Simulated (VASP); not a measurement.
# Ti (Fd-3m) in VASP: single point with PBE

Aim: the single point of Ti with PBE.

Program: VASP 6.6.1. These are calculated values, not measurements. Logs are shortened: lines on timing, memory, paths and dates and some standing lists are left out, and cuts for length are marked.

## 1. The cell of the first run

It takes space group Fd-3m (No. 227, cubic). Conventional cell: a = 5.565 Å, b = 5.565 Å, c = 5.565 Å, α = 90.00°, β = 90.00°, γ = 90.00°. Ti (site symmetry -43m) has 4 Ti at 2.41 Å within 3.2 Å.

This isn't the form of Ti at room conditions, which is hcp.

## 2. Single point, PBE (21.54 Å³/atom)

Input file INCAR:

```
ALGO     = Normal         # electronic algorithm
EDIFF    = 1E-6           # SCF threshold, eV
ENCUT    = 500            # plane-wave cutoff, eV
GGA      = PE             # functional
GGA_COMPAT= False        
ISIF     = 2              # what is computed and relaxed
ISMEAR   = -1             # smearing method
LASPH    = True           # aspherical terms in the spheres
LCHARG   = False          # write CHGCAR
LREAL    = False          # projectors in reciprocal space
LWAVE    = False          # write WAVECAR
NBANDS   = 19             # bands
NELM     = 120            # most SCF steps
PREC     = Accurate       # precision mode
SIGMA    = 0.05           # smearing width, eV
```

Input file KPOINTS:

```
k-points
0
Gamma
  11 11 11
```

Input file POSCAR:

```
Ti
1.0
    0.0000000000      2.7823203321      2.7823203321
    2.7823203321      0.0000000000      2.7823203321
    2.7823203321      2.7823203321      0.0000000000
Ti
2
Direct
    0.0000000000      0.0000000000      0.0000000000
    0.2500000000      0.2500000000      0.2500000000
```

Potentials or basis: VASP PAW PBE potentials, release 64 (Ti_sv).

The run is started by

```
cat potpaw_PBE.64/Ti_sv/POTCAR > POTCAR
mpirun -np 1 vasp_std > vasp.out
```

OUTCAR:

```text
EDIFF = 1E-6
   ENCUT = 500
   GGA = PE
   ISIF = 2
   ISMEAR = -1
   LASPH = True
   LREAL = False
   NELM = 120
   PREC = Accurate

 ion  position               nearest neighbor table
   1  0.000  0.000  0.000-   2 2.41   2 2.41   2 2.41   2 2.41
   2  0.250  0.250  0.250-   1 2.41   1 2.41   1 2.41   1 2.41

  LATTYP: Found a face centered cubic cell.
 ALAT       =     5.5646406642

  Lattice vectors:

 A1 = (   0.0000000000,   2.7823203321,   2.7823203321)
 A2 = (   2.7823203321,   0.0000000000,   2.7823203321)
 A3 = (   2.7823203321,   2.7823203321,   0.0000000000)

Analysis of symmetry for initial positions (statically):
=====================================================================
 Subroutine PRICEL returns:
 Original cell was already a primitive cell.

 Routine SETGRP: Setting up the symmetry group for a
 face centered cubic supercell.

 Subroutine GETGRP returns: Found 48 space group operations
 (whereof 24 operations were pure point group operations)
 out of a pool of 48 trial point group operations.

The static configuration has the point symmetry T_d .
 The point group associated with its full space group is O_h .

Analysis of symmetry for dynamics (positions and initial velocities):
=====================================================================
 Subroutine PRICEL returns:
 Original cell was already a primitive cell.

 Routine SETGRP: Setting up the symmetry group for a
 face centered cubic supercell.

 Subroutine GETGRP returns: Found 48 space group operations
 (whereof 24 operations were pure point group operations)
 out of a pool of 48 trial point group operations.

The dynamic configuration has the point symmetry T_d .
 The point group associated with its full space group is O_h .

 Subroutine INISYM returns: Found 48 space group operations
 (whereof 24 operations are pure point group operations),
 and found     1 'primitive' translations

----------------------------------------------------------------------------------------

                                     Primitive cell

  volume of cell :      43.0776

  direct lattice vectors                    reciprocal lattice vectors
     0.000000000  2.782320332  2.782320332    -0.179706123  0.179706123  0.179706123
     2.782320332  0.000000000  2.782320332     0.179706123 -0.179706123  0.179706123
[... 80 lines left out ...]
   LNONCOLLINEAR =      F non collinear calculations
   LSORBIT =      F    spin-orbit coupling
   LASPH  =      T    aspherical Exc in radial PAW
   ENCUT  =  500.0 eV  36.75 Ry    6.06 a.u.   7.17  7.17  7.17*2*pi/ulx,y,z
   NELM   =    120;   NELMIN=  2; NELMDL= -5     # of ELM steps
   EDIFF  = 0.1E-05   stopping-criterion for ELM
   LREAL  =      F    real-space projection
   EDIFFG = 0.1E-04   stopping-criterion for IOM
   NSW    =      0    number of steps for IOM
   IBRION =     -1    ionic relax: 0-MD 1-quasi-New 2-CG
   NFREE  =      0    steps in history (QN), initial steepest desc. (CG)
   ISIF   =      2    stress and relaxation
   ISYM   =      2    0-nonsym 1-usesym 2-fastsym
   POTIM  = 0.5000    time-step for ionic-motion
   TEBEG  =    0.0;   TEEND  =   0.0 temperature during run
   PSTRESS=    0.0 pullay stress
   NELECT =      24.0000    total number of electrons
   NUPDOWN=      -1.0000    fix difference up-down
   EMIN   =  10.00;   EMAX   =-10.00  energy-range for DOS
   EFERMI =   0.00;   METHOD = LEGACY
   ISMEAR =    -1;   SIGMA  =   0.05  broadening in eV -4-tet -1-fermi 0-gaus
   EFERMI_NEDOS =   21; number of points for ismear=-14 and -15
   IALGO  =     38    algorithm
   IMIX   =      4    mixing-type and parameters
     AMIX     =   0.40;   BMIX     =  1.00
     AMIX_MAG =   1.60;   BMIX_MAG =  1.00
  volume/ion in A,a.u.               =      21.54       145.35
  Fermi-wavevector in a.u.,A,eV,Ry     =   1.347084  2.545620 24.689624  1.814636
  Thomas-Fermi vector in A             =   2.474864
   LORBIT       =      0    0 simple, 1 ext, 2 COOP (PROOUT), +10 PAW based schemes
   GGA     = PE    functional components
   LHFCALC =     F    Hartree Fock is set to
   AEXX    =    0.0000 exact exchange contribution
   IVDW    =     0    specifies the selected vdW correction
   LEPSILON=     F    determine dielectric tensor
   LRPA    =     F    only Hartree local field effects (RPA)
 non-spin polarized calculation
  energy-cutoff  :      500.00
  volume of cell :       43.08
 maximum number of plane-waves:      1109
 NGX is ok and might be reduce to    30
   NGX = 15   NGY = 15   NGZ = 15

 number of electron      24.0000006 magnetization

 Free energy of the ion-electron system (eV)
  ---------------------------------------------------
  ext. energy  EPLUGINS =         0.00000000
  ---------------------------------------------------
  free energy    TOTEN  =       -10.97513733 eV

  energy without entropy =      -10.91847581  energy(sigma->0) =      -10.94680657

 E-fermi :   5.8714     XC(G=0): -10.2104

 val. band max:        5.8694583994   @ k =  -0.0909   0.0909   0.0000
 cond. band min:       5.8721211913   @ k =   0.2727   0.2727   0.0000
 fundamental gap:      0.0026627919
 Fermi energy:         5.8714467292

 k-point     1 :       0.0000    0.0000    0.0000
  band No.  band energies     occupation
      1     -50.8405      2.00000
      2     -50.2331      2.00000
      3     -27.3076      2.00000
      4     -27.3076      2.00000
      5     -27.3076      2.00000
      6     -26.4631      2.00000
[... 505 lines left out ...]
      6     -26.5236      2.00000
[... 11 lines left out ...]
     18       9.3998      0.00000
     19      10.1489      0.00000

 [... further k-points ...]

------------------------ aborting loop because EDIFF is reached ----------------------------------------

  FORCE on cell =-STRESS in cart. coord.  units (eV):
  Direction    XX          YY          ZZ          XY          YZ          ZX
  --------------------------------------------------------------------------------------
  -------------------------------------------------------------------------------------
  Total        0.6405034      0.6405034      0.6405034      0.0000000      0.0000000      0.0000000
  in kB       23.8221341     23.8221341     23.8221341      0.0000000      0.0000000      0.0000000
  external PRESSURE =      23.8221341 kB  Pullay stress =       0.0000000 kB

 VOLUME and BASIS-vectors are now :
 -----------------------------------------------------------------------------
  energy-cutoff  :      500.00
  volume of cell :       43.08
      direct lattice vectors                 reciprocal lattice vectors
     0.000000000  2.782320332  2.782320332    -0.179706123  0.179706123  0.179706123
     2.782320332  0.000000000  2.782320332     0.179706123 -0.179706123  0.179706123
     2.782320332  2.782320332  0.000000000     0.179706123  0.179706123 -0.179706123

 POSITION                                       TOTAL-FORCE (eV/Angst)
 -----------------------------------------------------------------------------------
      0.00000      0.00000      0.00000         0.000000      0.000000      0.000000
      1.39116      1.39116      1.39116        -0.000000     -0.000000     -0.000000
 -----------------------------------------------------------------------------------
    total drift:                                0.000000     -0.000000      0.000000

  FREE ENERGIE OF THE ION-ELECTRON SYSTEM (eV)
  ---------------------------------------------------
  free  energy   TOTEN  =       -10.9751373302 eV

  energy  without entropy=      -10.9184758095  energy(sigma->0) =      -10.94680657
```

stdout:

```text
POSCAR found type information on POSCAR Ti
 POSCAR found :  1 types and       2 ions
 scaLAPACK will be used
 LDA part: xc-table for (Slater+PW92), standard interpolation
 POSCAR, INCAR and KPOINTS ok, starting setup
 FFT: planning ... GRIDC
 FFT: planning ... GRID_SOFT
 FFT: planning ... GRID
 WAVECAR not read
 entering main loop
```

It took 71 s on 1 thread of Intel Xeon (Emerald Rapids), shared host; peak memory 0.18 GiB.

What came out:

```
Free energy            : -10.9751 eV
Pressure               : 2.4 GPa
Band gap on the k mesh : zero (bands 12 and 13 overlap by 0.22 eV)
```
